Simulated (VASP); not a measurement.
Wanted: the native input for a VASP 6.6.1 run.

```
Task                   : single point
Functional             : r2SCAN
Potentials or basis    : VASP PAW PBE potentials, release 64 (Pb_d, F)
Cutoff                 : 520 eV
k mesh                 : 8 × 8 × 8
Occupations            : gaussian, width 0.05 eV
Spin                   : no spin polarisation
Dipole correction      : no
Further INCAR settings : ALGO = Normal; EDIFF = 1e-07; NBANDS = 21
```

Crystal: PbF2.

```
Pb F
1.0
     0.11137    2.96985    2.96985
     3.08122    0.00000    3.08122
     2.96985    2.96985    0.11137
Pb F
1 2
Direct
  0.00000 0.00000 0.00000
  0.25000 0.25000 0.25000
  0.75000 0.75000 0.75000
```

This cell differs from its parent crystal: strain +0.0750 x Voigt [0, 0, 0, 0, 1, 0].

The input as run:

POSCAR

```
PbF2
1.0
    0.1113693750      2.9698500000      2.9698500000
    3.0812193750      0.0000000000      3.0812193750
    2.9698500000      2.9698500000      0.1113693750
Pb F
1 2
Direct
    0.0000000000      0.0000000000      0.0000000000
    0.2500000000      0.2500000000      0.2500000000
    0.7500000000      0.7500000000      0.7500000000
```

INCAR.step1

```
ALGO     = Normal         # electronic algorithm
EDIFF    = 1E-4           # SCF threshold, eV
ENCUT    = 520            # plane-wave cutoff, eV
GGA      = PE             # functional
ISMEAR   = 0              # smearing method
LASPH    = T              # aspherical terms in the spheres
LCHARG   = F              # write CHGCAR
LREAL    = F              # projectors in reciprocal space
LWAVE    = T              # write WAVECAR
NBANDS   = 21             # bands
NELM     = 80             # most SCF steps
PREC     = Accurate       # precision mode
SIGMA    = 0.05           # smearing width, eV
```

INCAR.step2

```
ALGO     = Normal         # electronic algorithm
EDIFF    = 1E-7           # SCF threshold, eV
ENCUT    = 520            # plane-wave cutoff, eV
ISIF     = 2              # what is computed and relaxed
ISMEAR   = 0              # smearing method
ISTART   = 1            
LASPH    = T              # aspherical terms in the spheres
LCHARG   = F              # write CHGCAR
LMIXTAU  = T            
LREAL    = F              # projectors in reciprocal space
LWAVE    = F              # write WAVECAR
METAGGA  = R2SCAN         # meta-GGA
NBANDS   = 21             # bands
NELM     = 80             # most SCF steps
PREC     = Accurate       # precision mode
SIGMA    = 0.05           # smearing width, eV
```

KPOINTS

```
k-points
0
Gamma
  8 8 8
```

Potentials or basis: VASP PAW PBE potentials, release 64 (Pb_d, F).

Run with:

```console
$ cat potpaw_PBE.64/Pb_d/POTCAR potpaw_PBE.64/F/POTCAR > POTCAR
$ cp INCAR.step1 INCAR
$ mpirun -np 1 vasp_std > vasp.out
$ cp INCAR.step2 INCAR
$ mpirun -np 1 vasp_std > vasp.out
```

Results of the run:

```
Pressure               : -0.2 GPa
Largest force          : 0.206 eV/Å
Band gap on the k mesh : 4.87 eV (least direct gap 5.03 eV)
```

Caveat: the cell differs from its parent crystal (strain +0.0750 x Voigt [0, 0, 0, 0, 1, 0]); the PAW data sets were made with another functional, which shifts forces and pressure a little; spin-orbit coupling is left out, which moves the levels of the heavy elements.

Run time: 2.2 min on 1 thread of Intel(R) Xeon(R) 6975P-C (Granite Rapids), on a shared host, peak memory 0.25 GiB.
